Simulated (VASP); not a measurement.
Pt, 2 atoms in the cell. Symmetry: P6_3/mmc, No. 194, hexagonal system. Conventional cell: a = 2.759 Å, b = 2.759 Å, c = 4.780 Å, α = 90.00°, β = 90.00°, γ = 120.00°. Within 3.6 Å of Pt (site symmetry -6m2) lie 12 Pt at 2.76 to 2.87 Å. This isn't the form of Pt at room conditions, which is fcc.

```yaml
Program: VASP 6.6.1
Task: single point
Functional: PBE
Potentials_or_basis: VASP PAW PBE potentials, release 64 (Pt)
Cutoff: 500 eV
k_mesh: 18 × 18 × 10
Occupations: gaussian, width 0.1 eV
Spin: no spin polarisation
Dipole_correction: no
Further_INCAR_settings: ALGO = Normal; EDIFF = 1e-06; NBANDS = 17
```

Potentials or basis: VASP PAW PBE potentials, release 64 (Pt).

The run is started by

```console
$ cat potpaw_PBE.64/Pt/POTCAR > POTCAR
$ mpirun -np 1 vasp_std > vasp.out
```

Hardware: 1 thread of Intel Xeon 8481C, with other jobs on the host.

Task: How long does it take, and how much memory?

Result: Wall time 56 s on 1 thread of Intel Xeon 8481C (shared host), peak memory 0.21 GiB. Counts: scf iterations 11, k points 222.
